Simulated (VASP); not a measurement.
# CoC (Pm-3m) in VASP: notebook

Runs on CoC. Level: PBE+U. Tasks: single point.

Everything below comes from runs of VASP 6.6.1. Logs are shortened: lines on timing, memory, paths and dates and some standing lists are left out, and cuts for length are marked.

### Step 1. The cell of the first run

Symmetry: Pm-3m, No. 221, cubic system. The conventional cell has a = 2.569 Å, b = 2.569 Å, c = 2.569 Å, α = 90.00°, β = 90.00°, γ = 90.00°. Within 2.9 Å of Co (site symmetry m-3m) lie 8 C at 2.22 Å and 6 Co at 2.57 Å. C (site symmetry m-3m) has 8 Co at 2.22 Å and 6 C at 2.57 Å within 2.9 Å.

### Step 2. Single point, PBE+U, collinear spin, ferromagnetic start

File INCAR:

```
SYSTEM = CoC
PREC = Accurate
ENCUT = 600
EDIFF = 1E-6
ISMEAR = -1
SIGMA = 0.05
LREAL = .FALSE.
LASPH = .TRUE.
NELM = 200
ALGO = Normal
ISIF = 2
LWAVE = .FALSE.
LCHARG = .TRUE.
ISPIN = 2
MAGMOM = 3 3 0 0
LORBIT = 11
LMAXMIX = 4
LDAU = .TRUE.
LDAUTYPE = 2
LDAUL = 2 -1
LDAUU = 4 0
LDAUJ = 0 0
LDAUPRINT = 1
GGA = PE
LELF = .TRUE.
LVHAR = .TRUE.
NBANDS = 25
GGA_COMPAT = .FALSE.
```

File KPOINTS:

```
Automatic mesh
0
G
  4 4 2
  0 0 0
```

File POSCAR:

```
CoC
1.0
    2.5690000000      0.0000000000      0.0000000000
    0.0000000000      2.5690000000      0.0000000000
    0.0000000000      0.0000000000      5.1380000000
Co C
2 2
Direct
    0.0000000000      0.0000000000      0.0000000000
    0.0000000000      0.0000000000      0.5000000000
    0.5000000000      0.5000000000      0.2500000000
    0.5000000000      0.5000000000      0.7500000000
```

Potentials or basis: VASP PAW PBE potentials, release 64 (Co, C).

Started as:

```bash
$ cat potpaw_PBE.64/Co/POTCAR potpaw_PBE.64/C/POTCAR > POTCAR
$ mpirun -np 1 vasp_std > vasp.out
```

OUTCAR:

```text
SYSTEM = CoC
   PREC = Accurate
   ENCUT = 600
   EDIFF = 1E-6
   ISMEAR = -1
   LREAL = .FALSE.
   LASPH = .TRUE.
   NELM = 200
   ISIF = 2
   ISPIN = 2
   LORBIT = 11
   GGA = PE

 ion  position               nearest neighbor table
   1  0.000  0.000  0.000-   3 2.22   4 2.22   3 2.22   4 2.22   3 2.22   4 2.22   3 2.22   4 2.22
                             2 2.57   2 2.57
   2  0.000  0.000  0.500-   3 2.22   4 2.22   3 2.22   4 2.22   3 2.22   4 2.22   3 2.22   4 2.22
                             1 2.57   1 2.57
   3  0.500  0.500  0.250-   1 2.22   2 2.22   1 2.22   2 2.22   1 2.22   2 2.22   1 2.22   2 2.22

   4  0.500  0.500  0.750-   1 2.22   2 2.22   1 2.22   2 2.22   1 2.22   2 2.22   1 2.22   2 2.22

  LATTYP: Found a simple tetragonal cell.
 ALAT       =     2.5690000000
 C/A-ratio  =     2.0000000000

  Lattice vectors:

 A1 = (   2.5690000000,   0.0000000000,   0.0000000000)
 A2 = (   0.0000000000,   2.5690000000,   0.0000000000)
 A3 = (   0.0000000000,   0.0000000000,   5.1380000000)

Analysis of symmetry for initial positions (statically):
=====================================================================
 Subroutine PRICEL returns following result:

  LATTYP: Found a simple cubic cell.
 ALAT       =     2.5690000000
[... 12 lines left out ...]
 Subroutine GETGRP returns: Found 16 space group operations
 (whereof 16 operations were pure point group operations)
 out of a pool of 16 trial point group operations.

The static configuration has the point symmetry D_4h.

Analysis of symmetry for dynamics (positions and initial velocities):
=====================================================================
 Subroutine PRICEL returns following result:

  LATTYP: Found a simple cubic cell.
 ALAT       =     2.5690000000
[... 12 lines left out ...]
 Subroutine GETGRP returns: Found 16 space group operations
 (whereof 16 operations were pure point group operations)
 out of a pool of 16 trial point group operations.

The dynamic configuration has the point symmetry D_4h.

Analysis of structural, dynamic, and magnetic symmetry:
=====================================================================
 Subroutine PRICEL returns following result:

  LATTYP: Found a simple cubic cell.
 ALAT       =     2.5690000000
[... 12 lines left out ...]
 Subroutine GETGRP returns: Found 16 space group operations
 (whereof 16 operations were pure point group operations)
 out of a pool of 16 trial point group operations.

The overall configuration has the point symmetry D_4h.

 Subroutine INISYM returns: Found 16 space group operations
 (whereof 16 operations are pure point group operations),
 and found     2 'primitive' translations

----------------------------------------------------------------------------------------

                                     Primitive cell

  volume of cell :      16.9548

  direct lattice vectors                    reciprocal lattice vectors
     2.569000000  0.000000000  0.000000000     0.389256520  0.000000000  0.000000000
     0.000000000  2.569000000  0.000000000     0.000000000  0.389256520  0.000000000
     0.000000000  0.000000000  2.569000000     0.000000000  0.000000000  0.389256520

  length of vectors
     2.569000000  2.569000000  2.569000000     0.389256520  0.389256520  0.389256520

  position of ions in fractional coordinates (direct lattice)
     0.000000000  0.000000000  0.000000000
[... 131 lines left out ...]
  o =  0.6206  v =  0.0000  0.0000  0.0000  0.0000  0.0000  0.0000 -0.9670  0.0000  0.2549  0.0000      0.0000  0.0000  0.0000  0.0000  0.0000  0.0000  0.0000  0.0000  0.0000  0.0000
  o =  0.6206  v =  0.0000  0.0000  0.0000  0.0000  0.0000  0.0000 -0.2549  0.0000 -0.9670  0.0000      0.0000  0.0000  0.0000  0.0000  0.0000  0.0000  0.0000  0.0000  0.0000  0.0000
  o =  0.6207  v =  0.0000  0.0000  0.0000  0.0000  0.0000  1.0000  0.0000  0.0000  0.0000  0.0000      0.0000  0.0000  0.0000  0.0000  0.0000  0.0000  0.0000  0.0000  0.0000  0.0000
  o =  0.8612  v =  1.0000  0.0000  0.0000  0.0000  0.0000  0.0000  0.0000  0.0000  0.0000  0.0000      0.0000  0.0000  0.0000  0.0000  0.0000  0.0000  0.0000  0.0000  0.0000  0.0000
  o =  0.8612  v =  0.0000 -0.3820  0.0000  0.9242 -0.0000  0.0000  0.0000  0.0000  0.0000  0.0000      0.0000  0.0000  0.0000  0.0000  0.0000  0.0000  0.0000  0.0000  0.0000  0.0000
  o =  0.8612  v =  0.0000  0.9242 -0.0000  0.3820  0.0000  0.0000  0.0000  0.0000  0.0000  0.0000      0.0000  0.0000  0.0000  0.0000  0.0000  0.0000  0.0000  0.0000  0.0000  0.0000
  o =  0.9514  v =  0.0000  0.0000  0.0000 -0.0000 -1.0000  0.0000  0.0000  0.0000  0.0000  0.0000      0.0000  0.0000  0.0000  0.0000  0.0000  0.0000  0.0000  0.0000  0.0000  0.0000
  o =  0.9514  v =  0.0000  0.0000  1.0000 -0.0000  0.0000  0.0000  0.0000  0.0000  0.0000  0.0000      0.0000  0.0000  0.0000  0.0000  0.0000  0.0000  0.0000  0.0000  0.0000  0.0000

atom =   2  type =  1  l = 2

 onsite density matrix

spin component  1

  0.8612 -0.0000 -0.0000 -0.0000  0.0000
 -0.0000  0.8612 -0.0000 -0.0000  0.0000
 -0.0000 -0.0000  0.9514 -0.0000  0.0000
 -0.0000 -0.0000 -0.0000  0.8612  0.0000
  0.0000  0.0000  0.0000  0.0000  0.9514

spin component  2

  0.6207 -0.0000 -0.0000  0.0000 -0.0000
 -0.0000  0.6206 -0.0000  0.0000 -0.0000
 -0.0000 -0.0000  0.5563 -0.0000  0.0000
  0.0000  0.0000 -0.0000  0.6206 -0.0000
 -0.0000 -0.0000  0.0000 -0.0000  0.5563

 occupancies and eigenvectors

  o =  0.5563  v =  0.0000  0.0000  0.0000  0.0000  0.0000  0.0000 -0.0000  0.0000 -0.0000 -1.0000      0.0000  0.0000  0.0000  0.0000  0.0000  0.0000  0.0000  0.0000  0.0000  0.0000
  o =  0.5563  v =  0.0000  0.0000  0.0000  0.0000  0.0000  0.0000  0.0000 -1.0000  0.0000 -0.0000      0.0000  0.0000  0.0000  0.0000  0.0000  0.0000  0.0000  0.0000  0.0000  0.0000
  o =  0.6206  v =  0.0000  0.0000  0.0000  0.0000  0.0000  0.0000  0.3217  0.0000  0.9469 -0.0000      0.0000  0.0000  0.0000  0.0000  0.0000  0.0000  0.0000  0.0000  0.0000  0.0000
  o =  0.6206  v =  0.0000  0.0000  0.0000  0.0000  0.0000  0.0000  0.9469  0.0000 -0.3217 -0.0000      0.0000  0.0000  0.0000  0.0000  0.0000  0.0000  0.0000  0.0000  0.0000  0.0000
  o =  0.6207  v =  0.0000  0.0000  0.0000  0.0000  0.0000  1.0000  0.0000  0.0000  0.0000  0.0000      0.0000  0.0000  0.0000  0.0000  0.0000  0.0000  0.0000  0.0000  0.0000  0.0000
  o =  0.8612  v =  1.0000  0.0000  0.0000  0.0000  0.0000  0.0000  0.0000  0.0000  0.0000  0.0000      0.0000  0.0000  0.0000  0.0000  0.0000  0.0000  0.0000  0.0000  0.0000  0.0000
  o =  0.8612  v =  0.0000  0.4946 -0.0000 -0.8691 -0.0000  0.0000  0.0000  0.0000  0.0000  0.0000      0.0000  0.0000  0.0000  0.0000  0.0000  0.0000  0.0000  0.0000  0.0000  0.0000
  o =  0.8612  v =  0.0000 -0.8691  0.0000 -0.4946  0.0000  0.0000  0.0000  0.0000  0.0000  0.0000      0.0000  0.0000  0.0000  0.0000  0.0000  0.0000  0.0000  0.0000  0.0000  0.0000
  o =  0.9514  v =  0.0000  0.0000 -0.0000 -0.0000  1.0000  0.0000  0.0000  0.0000  0.0000  0.0000      0.0000  0.0000  0.0000  0.0000  0.0000  0.0000  0.0000  0.0000  0.0000  0.0000
  o =  0.9514  v =  0.0000  0.0000  1.0000 -0.0000  0.0000  0.0000  0.0000  0.0000  0.0000  0.0000      0.0000  0.0000  0.0000  0.0000  0.0000  0.0000  0.0000  0.0000  0.0000  0.0000

 number of electron      26.0000001 magnetization       3.0761475

 Free energy of the ion-electron system (eV)
  ---------------------------------------------------
  ext. energy  EPLUGINS =         0.00000000
  ---------------------------------------------------
  free energy    TOTEN  =       -20.38583477 eV

  energy without entropy =      -20.36897458  energy(sigma->0) =      -20.37740467

 E-fermi :   9.6955     XC(G=0): -13.4454

 val. band max:        9.6299912067   @ k =   0.2500   0.2500   0.5000
 cond. band min:       9.7053376255   @ k =   0.0000   0.0000   0.0000
 fundamental gap:      0.0753464187
 Fermi energy:         9.6955085966

 spin component 1

 k-point     1 :       0.0000    0.0000    0.0000
  band No.  band energies     occupation
      1      -5.0546      1.00000
      2      -1.6956      1.00000
      3       1.3469      1.00000
      4       4.3977      1.00000
      5       4.3977      1.00000
      6       4.8058      1.00000
[... 325 lines left out ...]
     24      20.7053      0.00000
     25      30.0689      0.00000
 Fermi energy:         9.6955085966

 spin component 2

 k-point     1 :       0.0000    0.0000    0.0000
  band No.  band energies     occupation
      1      -4.9859      1.00000
      2      -1.6301      1.00000
      3       1.8270      1.00000
      4       7.2754      1.00000
      5       7.2755      1.00000
      6       7.5536      1.00000
[... 325 lines left out ...]
     24      21.0699      0.00000
     25      30.7213      0.00000

------------------------ aborting loop because EDIFF is reached ----------------------------------------

  FORCE on cell =-STRESS in cart. coord.  units (eV):
  Direction    XX          YY          ZZ          XY          YZ          ZX
  --------------------------------------------------------------------------------------
  -------------------------------------------------------------------------------------
  Total       -4.8265562     -4.8265562     -4.8269479      0.0000000      0.0000000      0.0000000
  in kB     -228.0476715   -228.0476715   -228.0661792      0.0000000      0.0000000      0.0000000
  external PRESSURE =    -228.0538407 kB  Pullay stress =       0.0000000 kB

 VOLUME and BASIS-vectors are now :
 -----------------------------------------------------------------------------
  energy-cutoff  :      600.00
  volume of cell :       33.91
      direct lattice vectors                 reciprocal lattice vectors
     2.569000000  0.000000000  0.000000000     0.389256520  0.000000000  0.000000000
     0.000000000  2.569000000  0.000000000     0.000000000  0.389256520  0.000000000
     0.000000000  0.000000000  5.138000000     0.000000000  0.000000000  0.194628260

 POSITION                                       TOTAL-FORCE (eV/Angst)
 -----------------------------------------------------------------------------------
      0.00000      0.00000      0.00000         0.000000     -0.000000     -0.000000
      0.00000      0.00000      2.56900         0.000000     -0.000000      0.000000
      1.28450      1.28450      1.28450         0.000000      0.000000     -0.000000
      1.28450      1.28450      3.85350         0.000000      0.000000     -0.000000
 -----------------------------------------------------------------------------------
    total drift:                                0.000000     -0.000000      0.000000

  FREE ENERGIE OF THE ION-ELECTRON SYSTEM (eV)
  ---------------------------------------------------
  free  energy   TOTEN  =       -20.3858347666 eV

  energy  without entropy=      -20.3689745800  energy(sigma->0) =      -20.37740467

 total charge

# of ion       s       p       d       tot
------------------------------------------
    1        0.382   0.538   7.427   8.348
    2        0.382   0.538   7.427   8.348
    3        0.920   1.254   0.000   2.174
    4        0.920   1.254   0.000   2.174
--------------------------------------------------
tot          2.603   3.585  14.855  21.043

 magnetization (x)

# of ion       s       p       d       tot
------------------------------------------
    1       -0.001   0.009   1.513   1.522
    2       -0.001   0.009   1.513   1.522
    3        0.047  -0.001   0.000   0.046
    4        0.047  -0.001   0.000   0.046
--------------------------------------------------
tot          0.092   0.017   3.027   3.136
```

It took 32 s on 1 thread of Intel Xeon 8481C, shared host; peak memory 0.18 GiB.

What came out:

- Free energy: -20.3858 eV
- Pressure: -22.8 GPa
- Net moment: 3.08 μB per cell
- Site moments: Co +1.52; C +0.05 μB
- Valence electrons inside the program's atomic spheres: Co 8.35; C 2.17

Eigenvalues of the final occupation matrices:
```
    site  spin  trace               eigenvalues
site 1 d     1   4.49  0.86 0.86 0.86 0.95 0.95
site 1 d     2   2.97  0.56 0.56 0.62 0.62 0.62
site 2 d     1   4.49  0.86 0.86 0.86 0.95 0.95
site 2 d     2   2.97  0.56 0.56 0.62 0.62 0.62
```

Caveat: the k points lie up to 0.61 Å⁻¹ apart; the U is typed as a test and isn't derived for this compound. The state reached can hang on the start; a lower one may exist.

(Part 1 of 2 ends here.)
